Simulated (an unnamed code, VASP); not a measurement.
# Two plane-wave programs on Al2O3

INCAR

```
PREC = Accurate
ENCUT = 600
EDIFF = 1E-7
ISMEAR = -1
SIGMA = 0.05
LREAL = F
LASPH = T
NELM = 100
ALGO = Normal
ISIF = 3
LWAVE = F
LCHARG = F
GGA = CA
IBRION = 2
NSW = 60
EDIFFG = -0.01
```

The input KPOINTS:

```
Automatic mesh
0
Gamma
  10 10 4
```

The input POSCAR:

```
Al2O3
1.0
    3.0174825440      0.0000000000      0.0000000000
   -1.5087412720      2.6132165386      0.0000000000
    0.0000000000      0.0000000000      7.5746360022
Al O
2 3
Direct
    0.0000000000      0.0000000000      0.7220490000
    0.0000000000      0.0000000000      0.2779510000
    0.0000000000      0.0000000000      0.5000000000
    0.6666666667      0.3333333333      0.8005460000
    0.3333333333      0.6666666667      0.1994540000
```

The input input.yaml:

```yaml
crystal:
  lattice:
    - [3.017482544, 0.0, 0.0]
    - [-1.508741272, 2.6132165386, 0.0]
    - [0.0, 0.0, 7.5746360022]
  atoms:
    - { symbol: Al, position: [0.0, 0.0, 0.722049] }
    - { symbol: Al, position: [0.0, 0.0, 0.277951] }
    - { symbol: O, position: [0.0, 0.0, 0.5] }
    - { symbol: O, position: [0.6666666667, 0.3333333333, 0.800546] }
    - { symbol: O, position: [0.3333333333, 0.6666666667, 0.199454] }
hamiltonian:
  xc: lda
  pseudopotentials: { kind: paw }
kpoints:
  mp_grid: { grid: [10, 10, 4] }
scf:
  occupations: { method: fermi_dirac, width: 0.05 }
output:
  forces: true
  stress: true
  eigenvalues: true
relax:
  f_tol: 0.01
  max_steps: 40
  cell: { stress_tol: 0.05 }
```

Alike in both runs: task relaxation of cell and atoms; functional LDA; k mesh 10 × 10 × 4; occupations fermi-dirac, width 0.05 eV; no spin polarisation.

```csv
,VASP,unnamed code
version,VASP 6.6.1,unnamed code
potentials or method,"VASP PAW LDA potentials, release 64 (Al, O)",unnamed-code PAW
plane-wave cutoff (eV),600,420
valence electrons in the cell,24,24
```

The unnamed code gave:

| Item | Value |
| --- | --- |
| gap on the k mesh at the Fermi level, each at its own relaxed structure (eV) | 2.50 |
| relaxed volume (Å³/atom) | 11.18 |
| relaxed length of the cell vector where the two differ most in proportion (Å) | 7.354 |

Task: What did VASP give for the same quantities?

Result: gap on the k mesh at the Fermi level, each at its own relaxed structure (eV): 2.45; relaxed volume (Å³/atom): 11.08; relaxed length of the cell vector where the two differ most in proportion (Å): 7.279.

LDA's correlation is that of Perdew and Zunger in VASP and of Perdew and Wang (1992) in the unnamed code.

Noted on the unnamed code's run: the plane-wave basis is chosen anew once the cell has moved, so the energies of steps on either side of that aren't comparable.

Cost of the runs:

- unnamed code: 19 s of wall time on 1 thread of an Intel Xeon at 2.3 GHz, started by `dft run input.yaml --threads 1 --pin off --max-ram 3584MiB --backend cpu --events-out ev --progress --plain --runs-dir out`.

Each run was timed once on a shared host, so it is rough. The unnamed code's time covers its whole relaxation, of 10 steps. The unnamed code was a development build.
